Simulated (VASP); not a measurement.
A run of VASP 6.6.1 is set up as follows.

The input POSCAR:

```
CdTe
1.0
   -0.0795542853      3.2659999332      3.2659999332
    3.2659999332     -0.0795542853      3.2659999332
    3.2659999332      3.2659999332     -0.0795542853
Cd Te
1 1
Direct
   -0.0023408822     -0.0023408822     -0.0023408822
    0.2523408822      0.2523408822      0.2523408822
```

File INCAR.step1:

```
SYSTEM = CdTe
PREC = Accurate
ENCUT = 520
EDIFF = 1E-5
ISMEAR = 0
SIGMA = 0.01
LREAL = .FALSE.
LASPH = .TRUE.
NELM = 80
ALGO = Normal
ISIF = 2
LWAVE = .TRUE.
LCHARG = .FALSE.
GGA = PE
NBANDS = 16
```

File INCAR.step2:

```
SYSTEM = CdTe
PREC = Accurate
ENCUT = 520
EDIFF = 1E-6
ISMEAR = 0
SIGMA = 0.01
LREAL = .FALSE.
LASPH = .TRUE.
NELM = 80
ALGO = Normal
ISIF = 2
LWAVE = .FALSE.
LCHARG = .FALSE.
GGA = PE
LHFCALC = .TRUE.
HFSCREEN = 0.2079
PRECFOCK = Normal
ISTART = 1
NBANDS = 16
```

Contents of KPOINTS:

```
regular mesh
0
G
  4 4 4
  0 0 0
```

Potentials or basis: VASP PAW PBE potentials, release 64 (Cd, Te).

Launch:

```sh
$ cat potpaw_PBE.64/Cd/POTCAR potpaw_PBE.64/Te/POTCAR > POTCAR
$ cp INCAR.step1 INCAR
$ mpirun -np 1 vasp_std > vasp.out
$ cp INCAR.step2 INCAR
$ mpirun -np 1 vasp_std > vasp.out
```

(1) Estimate the pressure.

(2) Estimate the band gap on the k mesh.

Answers

(1) -0.7 GPa.

(2) 1.25 eV.

Caveat: the cell differs from its parent crystal (epitaxial 111 strain +2.0%); the PAW data sets were made with another functional, which shifts forces and pressure a little; spin-orbit coupling is left out, which moves the levels of the heavy elements.

Run time: the HSE06 single point behind this (2 atoms in its input) took 7.3 min of wall time on one MPI rank of AMD EPYC 9R45 (Zen 5). The host was shared with other jobs.
